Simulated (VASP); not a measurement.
Write the native input for VASP 6.6.1 that does the following.

* Task: electric field gradients
* Functional: PBE
* Potentials or basis: VASP PAW PBE potentials, release 64 (Na_pv, Cl)
* Cutoff: 400 eV
* k mesh: 9 × 9 × 9
* Occupations: fermi-dirac, width 0.03 eV
* Spin: no spin polarisation
* Dipole correction: no
* Further INCAR settings: ALGO = Normal; EDIFF = 1e-08; NBANDS = 14

The structure of NaCl lies in POSCAR:

```
NaCl
1.0
    2.8600000000      0.0000000000      0.0000000000
    0.0000000000      2.8600000000      0.0000000000
    0.0000000000      0.0000000000      2.8600000000
Na Cl
1 1
Direct
    0.0699300699      0.0000000000      0.0000000000
    0.5000000000      0.5000000000      0.5000000000
```

This cell differs from its parent crystal: atom 1 (Na) moved by [0.2, 0.0, 0.0] A.

The input as run:

INCAR

```
PREC = Accurate
ENCUT = 400
EDIFF = 1E-8
ISMEAR = -1
SIGMA = 0.03
LREAL = False
LASPH = True
NELM = 120
ALGO = Normal
ISIF = 2
LWAVE = False
LCHARG = False
GGA = PE
LEFG = True
NBANDS = 14
GGA_COMPAT = False
```

KPOINTS

```
regular mesh
0
Gamma
  9 9 9
```

Potentials or basis: VASP PAW PBE potentials, release 64 (Na_pv, Cl).

The run is started by

```bash
$ cat potpaw_PBE.64/Na_pv/POTCAR potpaw_PBE.64/Cl/POTCAR > POTCAR
$ mpirun -np 1 vasp_std > vasp.out
```

It gave:

```json
{"Pressure": "67.6 GPa", "Largest force": "1.555 eV/Å", "Band gap on the k mesh": "4.70 eV (least direct gap 4.74 eV)", "Largest electric field gradient by atom": "Na +4.4; Cl +2.2 V/Å²"}
```

Caveat: the cell differs from its parent crystal (atom 1 (Na) moved by [0.2, 0.0, 0.0] A); the cell stands under pressure; without QUAD_EFG the Cq values of the log hold for a quadrupole moment of 1 mb, not for the nuclei; forces of over 1 eV/Å act on the atoms, so gaps and moduli don't describe the material at rest.

It took 9.7 s on 1 thread of AMD EPYC 9R45 96-Core Processor (Zen 5), on a shared host, peak memory 0.1 GiB.
